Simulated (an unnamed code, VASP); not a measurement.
## One calculation of Te, two programs

INCAR

```
  ALGO = Normal
  EDIFF = 1E-6
  ENCUT = 520
  GGA = CA
  GGA_COMPAT = False
  ISIF = 2
  ISMEAR = -5
  LASPH = True
  LCHARG = False
  LORBIT = 11
  LORBMOM = True
  LREAL = False
  LSORBIT = True
  LWAVE = False
  MAGMOM = 0 0 0 0 0 0 0 0 0
  NBANDS = 31
  NELM = 150
  PREC = Accurate
  SIGMA = 0.1
```

Contents of KPOINTS:

```
k-points
0
Gamma
  7 7 5
```

Contents of POSCAR:

```
Te
1.0
    4.4170839329      0.0000000000      0.0000000000
   -2.2085419665      3.8253068966      0.0000000000
    0.0000000000      0.0000000000      5.8752213542
Te
3
Direct
    0.7310000000      0.7310000000      0.5000000000
    0.0000000000      0.2690000000      0.8333333333
    0.2690000000      0.0000000000      0.1666666667
```

Contents of input.yaml:

```yaml
crystal:
  lattice:
    - [4.4170839329, 0.0, 0.0]
    - [-2.2085419665, 3.8253068966, 0.0]
    - [0.0, 0.0, 5.8752213542]
  atoms:
    - { symbol: Te, position: [0.731, 0.731, 0.5] }
    - { symbol: Te, position: [0.0, 0.269, 0.8333333333] }
    - { symbol: Te, position: [0.269, 0.0, 0.1666666667] }
hamiltonian:
  xc: lda
  pseudopotentials: { kind: paw_fr }
magnetization:
  noncollinear: true
  spin_orbit: true
kpoints:
  mp_grid: { grid: [7, 7, 5] }
scf:
  occupations: { method: tetrahedron }
output:
  forces: true
  stress: true
```

Alike in both runs: task single point; functional LDA; k mesh 7 × 7 × 5; occupations tetrahedron; non-collinear spin, spin-orbit coupling.

|  | VASP | unnamed code |
| --- | --- | --- |
| version | VASP 6.6.1 | unnamed code |
| potentials or method | VASP PAW LDA potentials, release 64 (Te) | unnamed-code PAW |
| plane-wave cutoff (eV) | 520 | 420 |
| valence electrons in the cell | 18 | 48 |

```tsv
	VASP	unnamed code	unnamed code less VASP
pressure (GPa)	-0.3	-0.4	-0.13
traceless stress, the component that is largest in VASP (GPa)	0.61	0.54	-0.070
rms of the force components (eV/Å)	0.144	0.123	-0.0201
```

LDA's correlation is that of Perdew and Zunger in VASP and of Perdew and Wang (1992) in the unnamed code. Atom by atom the forces differ by 0.020 eV/Å (rms over components). VASP's potentials hold 18 valence electrons a cell and the unnamed code's 48, so a difference there can come from the potentials and not from the codes.

Noted on the unnamed code's run: odd divisions of the mesh miss points on the zone boundary, where band edges often lie, so the gap on the mesh can be too wide.

Cost of the runs:

- unnamed code: 11 s of wall time on 2 threads of an Intel Xeon Platinum 8488C (Sapphire Rapids), started by `dft run input.yaml --threads 2 --pin off --max-ram 5120MiB --backend cpu --events-out ev --progress --plain --runs-dir out`.

Each time is that of a single run on a host shared with other jobs, which can slow it. A run may also have computed things that aren't shown. The unnamed code was a development build.
